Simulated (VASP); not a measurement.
# Au (Fm-3m) in VASP: further runs

Au is run at these levels: PBE; tasks: electric field gradients.

All numbers are computed with VASP 6.6.1; they aren't measurements. Logs are shortened: lines on timing, memory, paths and dates and some standing lists are left out, and cuts for length are marked.

### Step 1. The cell of the first run

Symmetry: Fm-3m, No. 225, cubic system. The conventional cell has a = 4.072 Å, b = 4.072 Å, c = 4.072 Å, α = 90.00°, β = 90.00°, γ = 90.00°. Au (site symmetry m-3m) has 12 Au at 2.88 Å within 3.8 Å.

### Step 2. Electric field gradients, PBE (volume scaled by 0.9405)

Input file INCAR:

```
SYSTEM = Au
PREC = Accurate ; ENCUT = 520
EDIFF = 1E-8 ; ISMEAR = -1
SIGMA = 0.03 ; LREAL = .False.
LASPH = .True. ; NELM = 80
ALGO = Normal ; ISIF = 2
LWAVE = .False. ; LCHARG = .False.
GGA = PE ; LEFG = .True.
NBANDS = 12
```

Input file KPOINTS:

```
Automatic mesh
0
Gamma
  14 14 14
  0 0 0
```

Input file POSCAR:

```
Au
1.0
    0.0000000000      2.0362020754      2.0362020754
    2.0362020754      0.0000000000      2.0362020754
    2.0362020754      2.0362020754      0.0000000000
Au
1
Direct
    0.0000000000      0.0000000000      0.0000000000
```

Potentials or basis: VASP PAW PBE potentials, release 64 (Au).

Run with:

```bash
$ cat potpaw_PBE.64/Au/POTCAR > POTCAR
$ mpirun -np 1 vasp_std > vasp.out
```

OUTCAR:

```text
SYSTEM = Au
   PREC = Accurate
   ENCUT = 520
   EDIFF = 1E-8
   ISMEAR = -1
   LREAL = .False.
   LASPH = .True.
   NELM = 80
   ISIF = 2
   GGA = PE

 ion  position               nearest neighbor table
   1  0.000  0.000  0.000-

  LATTYP: Found a face centered cubic cell.
 ALAT       =     4.0724041508

  Lattice vectors:

 A1 = (   0.0000000000,   2.0362020754,   2.0362020754)
 A2 = (   2.0362020754,   0.0000000000,   2.0362020754)
 A3 = (   2.0362020754,   2.0362020754,   0.0000000000)

Analysis of symmetry for initial positions (statically):
=====================================================================
 Subroutine PRICEL returns:
 Original cell was already a primitive cell.

 Routine SETGRP: Setting up the symmetry group for a
 face centered cubic supercell.

 Subroutine GETGRP returns: Found 48 space group operations
 (whereof 48 operations were pure point group operations)
 out of a pool of 48 trial point group operations.

The static configuration has the point symmetry O_h .

Analysis of symmetry for dynamics (positions and initial velocities):
=====================================================================
 Subroutine PRICEL returns:
 Original cell was already a primitive cell.

 Routine SETGRP: Setting up the symmetry group for a
 face centered cubic supercell.

 Subroutine GETGRP returns: Found 48 space group operations
 (whereof 48 operations were pure point group operations)
 out of a pool of 48 trial point group operations.

The dynamic configuration has the point symmetry O_h .

 Subroutine INISYM returns: Found 48 space group operations
 (whereof 48 operations are pure point group operations),
 and found     1 'primitive' translations

----------------------------------------------------------------------------------------

                                     Primitive cell

  volume of cell :      16.8847

  direct lattice vectors                    reciprocal lattice vectors
     0.000000000  2.036202075  2.036202075    -0.245555196  0.245555196  0.245555196
     2.036202075  0.000000000  2.036202075     0.245555196 -0.245555196  0.245555196
     2.036202075  2.036202075  0.000000000     0.245555196  0.245555196 -0.245555196

  length of vectors
[... 121 lines left out ...]
  ---------------------------------------------------
  ext. energy  EPLUGINS =         0.00000000
  ---------------------------------------------------
  free energy    TOTEN  =        -3.18695427 eV

  energy without entropy =       -3.18638781  energy(sigma->0) =       -3.18667104

 E-fermi :   9.5849     XC(G=0): -12.7731

 val. band max:        9.5106008670   @ k =   0.5000   0.2857   0.1429
 cond. band min:       9.6611629551   @ k =   0.5000   0.3571   0.1429
 fundamental gap:      0.1505620882
 Fermi energy:         9.5848516896

 k-point     1 :       0.0000    0.0000    0.0000
  band No.  band energies     occupation
      1      -0.3250      2.00000
      2       4.8857      2.00000
      3       4.8857      2.00000
      4       4.8857      2.00000
      5       6.4258      2.00000
      6       6.4258      2.00000
      7      24.1379      0.00000
      8      28.1930      0.00000
      9      28.1930      0.00000
     10      28.1930      0.00000
     11      33.1254      0.00000
     12      37.8695      0.00000
[... 331 lines left out ...]
 k-point    24 :       0.2857    0.1429    0.0000
  band No.  band energies     occupation
      1       1.9149      2.00000
      2       4.1524      2.00000
      3       5.1740      2.00000
      4       5.5856      2.00000
      5       6.4673      2.00000
      6       7.0006      2.00000
      7      21.7076      0.00000
      8      25.7691      0.00000
      9      26.1026      0.00000
     10      28.0283      0.00000
     11      30.8618      0.00000
     12      34.1104      0.00000

 [... further k-points ...]
[... 5 lines left out ...]
  --------------------------------------------------------------------------------------
  -------------------------------------------------------------------------------------
  Total        1.0672098      1.0672098      1.0672098      0.0000000      0.0000000     -0.0000000
  in kB      101.2669585    101.2669585    101.2669585      0.0000000      0.0000000     -0.0000000
  external PRESSURE =     101.2669585 kB  Pullay stress =       0.0000000 kB

 VOLUME and BASIS-vectors are now :
 -----------------------------------------------------------------------------
  energy-cutoff  :      520.00
  volume of cell :       16.88
      direct lattice vectors                 reciprocal lattice vectors
     0.000000000  2.036202075  2.036202075    -0.245555196  0.245555196  0.245555196
     2.036202075  0.000000000  2.036202075     0.245555196 -0.245555196  0.245555196
     2.036202075  2.036202075  0.000000000     0.245555196  0.245555196 -0.245555196

 POSITION                                       TOTAL-FORCE (eV/Angst)
 -----------------------------------------------------------------------------------
      0.00000      0.00000      0.00000         0.000000      0.000000      0.000000
 -----------------------------------------------------------------------------------
    total drift:                               -0.000000      0.000000     -0.000000

  FREE ENERGIE OF THE ION-ELECTRON SYSTEM (eV)
  ---------------------------------------------------
  free  energy   TOTEN  =        -3.1869542745 eV

  energy  without entropy=       -3.1863878058  energy(sigma->0) =       -3.18667104

 Electric field gradients (V/A^2)
---------------------------------------------------------------------
 ion       V_xx      V_yy      V_zz      V_xy      V_xz      V_yz
---------------------------------------------------------------------
   1      -0.000     0.000    -0.000     0.000     0.000     0.000
---------------------------------------------------------------------

 Electric field gradients after diagonalization (V/A^2)
 (convention: |V_zz| > |V_xx| > |V_yy|)
----------------------------------------------------------------------
 ion       V_xx      V_yy      V_zz     asymmetry (V_yy - V_xx)/ V_zz
----------------------------------------------------------------------
   1      -0.000    -0.000     0.000       0.000
----------------------------------------------------------------------

           NMR quadrupolar parameters

 Cq : quadrupolar parameter    Cq=e*Q*V_zz/h
 eta: asymmetry parameters     (V_yy - V_xx)/ V_zz
 Q  : nuclear electric quadrupole moment in mb (millibarn)
----------------------------------------------------------------------
 ion       Cq(MHz)       eta       Q (mb)
----------------------------------------------------------------------
   1       0.000       0.000       1.000
----------------------------------------------------------------------
```

stdout:

```text
POSCAR found type information on POSCAR Au
 POSCAR found :  1 types and       1 ions
 scaLAPACK will be used
 LDA part: xc-table for (Slater+PW92), standard interpolation
 POSCAR, INCAR and KPOINTS ok, starting setup
 FFT: planning ... GRIDC
 FFT: planning ... GRID_SOFT
 FFT: planning ... GRID
 WAVECAR not read
 entering main loop
ion   1
```

Wall time 21 s (1 thread of Intel Xeon 6975P-C, shared host); peak memory 0.15 GiB.

What came out:

- Free energy: -3.1870 eV
- Pressure: 10.1 GPa

Caveat: the cell differs from its parent crystal (volume scaled by 0.9405); without QUAD_EFG the Cq values of the log hold for a quadrupole moment of 1 mb, not for the nuclei; spin-orbit coupling is left out, which moves the levels of the heavy elements.

### Step 3. Electric field gradients, PBE (volume scaled by 0.98)

Input file INCAR:

```
SYSTEM = Au
  ALGO = Normal
  EDIFF = 1E-8
  ENCUT = 520
  GGA = PE
  ISIF = 2
  ISMEAR = -1
  LASPH = .TRUE.
  LCHARG = .FALSE.
  LEFG = .TRUE.
  LREAL = .FALSE.
  LWAVE = .FALSE.
  NBANDS = 12
  NELM = 80
  PREC = Accurate
  SIGMA = 0.03
```

Input file KPOINTS:

```
k-points
0
G
  14 14 14
  0 0 0
```

Input file POSCAR:

```
Au
1.0
    0.0000000000      2.0643181660      2.0643181660
    2.0643181660      0.0000000000      2.0643181660
    2.0643181660      2.0643181660      0.0000000000
Au
1
Direct
    0.0000000000      0.0000000000      0.0000000000
```

Potentials or basis: VASP PAW PBE potentials, release 64 (Au).

Run with:

```bash
$ cat potpaw_PBE.64/Au/POTCAR > POTCAR
$ mpirun -np 1 vasp_std > vasp.out
```

OUTCAR:

```text
SYSTEM = Au
   EDIFF = 1E-8
   ENCUT = 520
   GGA = PE
   ISIF = 2
   ISMEAR = -1
   LASPH = .TRUE.
   LREAL = .FALSE.
   NELM = 80
   PREC = Accurate

 ion  position               nearest neighbor table
   1  0.000  0.000  0.000-

  LATTYP: Found a face centered cubic cell.
 ALAT       =     4.1286363320

  Lattice vectors:

 A1 = (   0.0000000000,   2.0643181660,   2.0643181660)
 A2 = (   2.0643181660,   0.0000000000,   2.0643181660)
 A3 = (   2.0643181660,   2.0643181660,   0.0000000000)

[... 564 lines left out ...]
    total drift:                               -0.000000      0.000000      0.000000

  FREE ENERGIE OF THE ION-ELECTRON SYSTEM (eV)
  ---------------------------------------------------
  free  energy   TOTEN  =        -3.2153548746 eV

  energy  without entropy=       -3.2147904831  energy(sigma->0) =       -3.21507268

 Electric field gradients (V/A^2)
---------------------------------------------------------------------
 ion       V_xx      V_yy      V_zz      V_xy      V_xz      V_yz
---------------------------------------------------------------------
   1       0.000     0.000     0.000    -0.000    -0.000    -0.000
---------------------------------------------------------------------

 Electric field gradients after diagonalization (V/A^2)
 (convention: |V_zz| > |V_xx| > |V_yy|)
----------------------------------------------------------------------
 ion       V_xx      V_yy      V_zz     asymmetry (V_yy - V_xx)/ V_zz
----------------------------------------------------------------------
   1       0.000     0.000    -0.000       0.000
----------------------------------------------------------------------

           NMR quadrupolar parameters

 Cq : quadrupolar parameter    Cq=e*Q*V_zz/h
 eta: asymmetry parameters     (V_yy - V_xx)/ V_zz
 Q  : nuclear electric quadrupole moment in mb (millibarn)
----------------------------------------------------------------------
 ion       Cq(MHz)       eta       Q (mb)
----------------------------------------------------------------------
   1      -0.000       0.000       1.000
----------------------------------------------------------------------
```

It took 18 s on 1 thread of Intel Xeon 6975P-C, shared host; peak memory 0.15 GiB.

Results:

| Quantity | Value |
| --- | --- |
| Free energy | -3.2154 eV |
| Pressure | 2.8 GPa |

Caveat: the cell differs from its parent crystal (volume scaled by 0.98); without QUAD_EFG the Cq values of the log hold for a quadrupole moment of 1 mb, not for the nuclei; spin-orbit coupling is left out, which moves the levels of the heavy elements.

### Step 4. Electric field gradients, PBE

This run uses another cell than the first one, of 17.95 Å³/atom, 1.063 times its volume.

Input file INCAR:

```
SYSTEM = Au
PREC = Accurate ; ENCUT = 520
EDIFF = 1E-8 ; ISMEAR = -1
SIGMA = 0.03 ; LREAL = .FALSE.
LASPH = .TRUE. ; NELM = 100
ALGO = Normal ; ISIF = 2
LWAVE = .FALSE. ; LCHARG = .FALSE.
GGA = PE ; LEFG = .TRUE.
NBANDS = 12
```

Input file KPOINTS:

```
Automatic mesh
0
G
  14 14 14
  0 0 0
```

Input file POSCAR:

```
Au
1.0
    0.0000000000      2.0782666848      2.0782666848
    2.0782666848      0.0000000000      2.0782666848
    2.0782666848      2.0782666848      0.0000000000
Au
1
Direct
    0.0000000000      0.0000000000      0.0000000000
```

Potentials or basis: VASP PAW PBE potentials, release 64 (Au).

Run with:

```bash
$ cat potpaw_PBE.64/Au/POTCAR > POTCAR
$ mpirun -np 1 vasp_std > vasp.out
```

OUTCAR:

```text
SYSTEM = Au
   PREC = Accurate
   ENCUT = 520
   EDIFF = 1E-8
   ISMEAR = -1
   LREAL = .FALSE.
   LASPH = .TRUE.
   NELM = 100
   ISIF = 2
   GGA = PE

 ion  position               nearest neighbor table
   1  0.000  0.000  0.000-

  LATTYP: Found a face centered cubic cell.
 ALAT       =     4.1565333696

  Lattice vectors:

 A1 = (   0.0000000000,   2.0782666848,   2.0782666848)
 A2 = (   2.0782666848,   0.0000000000,   2.0782666848)
 A3 = (   2.0782666848,   2.0782666848,   0.0000000000)

[... 564 lines left out ...]
    total drift:                               -0.000000      0.000000     -0.000000

  FREE ENERGIE OF THE ION-ELECTRON SYSTEM (eV)
  ---------------------------------------------------
  free  energy   TOTEN  =        -3.2184307844 eV

  energy  without entropy=       -3.2177781221  energy(sigma->0) =       -3.21810445

 Electric field gradients (V/A^2)
---------------------------------------------------------------------
 ion       V_xx      V_yy      V_zz      V_xy      V_xz      V_yz
---------------------------------------------------------------------
   1      -0.000    -0.000     0.000    -0.000    -0.000    -0.000
---------------------------------------------------------------------

 Electric field gradients after diagonalization (V/A^2)
 (convention: |V_zz| > |V_xx| > |V_yy|)
----------------------------------------------------------------------
 ion       V_xx      V_yy      V_zz     asymmetry (V_yy - V_xx)/ V_zz
----------------------------------------------------------------------
   1       0.000     0.000    -0.000       0.000
----------------------------------------------------------------------

           NMR quadrupolar parameters

 Cq : quadrupolar parameter    Cq=e*Q*V_zz/h
 eta: asymmetry parameters     (V_yy - V_xx)/ V_zz
 Q  : nuclear electric quadrupole moment in mb (millibarn)
----------------------------------------------------------------------
 ion       Cq(MHz)       eta       Q (mb)
----------------------------------------------------------------------
   1      -0.000       0.000       1.000
----------------------------------------------------------------------
```

OSZICAR:

```text
N       E                     dE             d eps       ncg     rms          rms(c)
DAV:   1     0.507008585424E+02    0.50701E+02   -0.55912E+03  2552   0.815E+02
DAV:   2    -0.274809727367E+01   -0.53449E+02   -0.50002E+02  2924   0.185E+02
DAV:   3    -0.347910927297E+01   -0.73101E+00   -0.73017E+00  2988   0.211E+01
DAV:   4    -0.348162018114E+01   -0.25109E-02   -0.25108E-02  3004   0.143E+00
DAV:   5    -0.348163965341E+01   -0.19472E-04   -0.19472E-04  3052   0.121E-01    0.799E+00
DAV:   6    -0.323619560377E+01    0.24544E+00   -0.69089E-01  2732   0.664E+00    0.519E+00
DAV:   7    -0.322027589812E+01    0.15920E-01   -0.56519E-02  2976   0.192E+00    0.262E+00
DAV:   8    -0.321844067677E+01    0.18352E-02   -0.12885E-03  2772   0.301E-01    0.253E-01
DAV:   9    -0.321842470849E+01    0.15968E-04   -0.92575E-06  3064   0.265E-02    0.142E-02
DAV:  10    -0.321843088401E+01   -0.61755E-05   -0.32119E-06  2900   0.175E-02    0.269E-03
DAV:  11    -0.321843081765E+01    0.66363E-07   -0.91347E-08  3040   0.229E-03    0.429E-04
DAV:  12    -0.321843078968E+01    0.27965E-07   -0.25900E-09  2036   0.475E-04    0.904E-05
DAV:  13    -0.321843078437E+01    0.53132E-08   -0.13268E-10  1588   0.113E-04
   1 F= -.32184308E+01 E0= -.32181045E+01  d E =-.652662E-03
```

Run time: 20 s. Hardware: 1 thread of Intel Xeon 6975P-C, shared host; peak memory 0.15 GiB.

What came out:

| Item | Value |
| --- | --- |
| Free energy | -3.2184 eV |
| Pressure | -0.2 GPa |

Levels at points of the mesh, in eV from the Fermi level:
```tsv
k point	band 4	band 5	band 6	band 7	band 8	band 9
(0.00, 0.00, 0.00)	-4.34	-2.96	-2.96	14.66	18.36	18.36
(0.50, 0.00, 0.00)	-1.87	-1.87	-0.63	2.88	14.10	16.82
(0.50, 0.50, 0.00)	-1.57	-1.57	1.25	5.44	9.94	9.94
```

Caveat: without QUAD_EFG the Cq values of the log hold for a quadrupole moment of 1 mb, not for the nuclei; spin-orbit coupling is left out, which moves the levels of the heavy elements.

(Continued in part 2 of 2.)
